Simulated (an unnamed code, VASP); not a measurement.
# CsBr in VASP and in the unnamed code

File POSCAR:

```
CsBr
1.0
    0.0000000000      4.0917654480      4.0917654480
    4.0917654480      0.0000000000      4.0917654480
    4.0917654480      4.0917654480      0.0000000000
Cs Br
1 1
Direct
    0.0000000000      0.0000000000      0.0000000000
    0.2500000000      0.2500000000      0.2500000000
```

INCAR.step1

```
SYSTEM = CsBr
PREC = Accurate ; ENCUT = 550
ISMEAR = 0 ; SIGMA = 0.01
LREAL = .FALSE. ; LASPH = .TRUE.
NELM = 120 ; NBANDS = 15
GGA = PE ; ALGO = Normal
EDIFF = 1E-5 ; LWAVE = .TRUE.
LCHARG = .FALSE. ; GGA_COMPAT = .FALSE.
```

The input INCAR.step2:

```
SYSTEM = CsBr
PREC = Accurate ; ENCUT = 550
EDIFF = 1E-6 ; ISMEAR = 0
SIGMA = 0.01 ; LREAL = .FALSE.
LASPH = .TRUE. ; NELM = 120
ALGO = Normal ; ISIF = 2
LWAVE = .FALSE. ; LCHARG = .FALSE.
METAGGA = R2SCAN ; LMIXTAU = .TRUE.
NBANDS = 15 ; ISTART = 1
GGA_COMPAT = .FALSE.
```

File KPOINTS:

```
Automatic mesh
0
G
  6 6 6
  0 0 0
```

Input for the unnamed code:

```yaml
crystal:
  lattice:
    - [0.0, 4.091765448, 4.091765448]
    - [4.091765448, 0.0, 4.091765448]
    - [4.091765448, 4.091765448, 0.0]
  atoms:
    - { symbol: Cs, position: [0.0, 0.0, 0.0] }
    - { symbol: Br, position: [0.25, 0.25, 0.25] }
kpoints:
  mp_grid: { grid: [6, 6, 6] }
  band_path:
    path:
      - [0.0, 0.0, 0.0]
      - [-0.5, -0.5, 0.0]
      - [-0.375, -0.375, 0.25]
      - [-0.375, 0.0, 0.375]
      - [0.0, 0.0, 0.5]
      - [-0.5, -0.25, 0.25]
      - [0.25, -0.5, -0.25]
    npoints: 1
hamiltonian:
  xc: r2scan
scf:
  occupations: { method: fixed }
  n_extra_bands: 4
output:
  forces: true
  stress: true
  eigenvalues: true
```

Alike in both runs: task single point; functional r2SCAN; k mesh 6 × 6 × 6; no spin polarisation.

```csv
,VASP,unnamed code
version,VASP 6.6.1,unnamed code
potentials or method,"VASP PAW PBE potentials, release 64 (Cs_sv, Br)","plane waves, PAW"
plane-wave cutoff (eV),550,500
occupations,"gaussian, width 0.01 eV",fixed
valence electrons in the cell,16,16
```

|  | VASP | unnamed code | unnamed code less VASP |
| --- | --- | --- | --- |
| gap on the k mesh at the Fermi level (eV) | 4.55 | 4.56 | +0.005 |
| pressure (GPa) | 0.0 | 0.0 | -0.02 |

VASP's potentials were made for PBE, not for r2SCAN.

Spin-orbit coupling is off throughout.

Run times:

- unnamed code: 7.7 s of wall time on 2 threads of an Intel Xeon Platinum 8259CL (Skylake/Cascade Lake), started by `dft run input.yaml --threads 2 --pin off --max-ram 2764MiB --backend cpu --events-out ev --progress --plain --runs-dir out`.

Each time is that of a single run on a host shared with other jobs, which can slow it. A time includes anything else that the run computed. The unnamed code was a development build. These times show the scale of the cost.
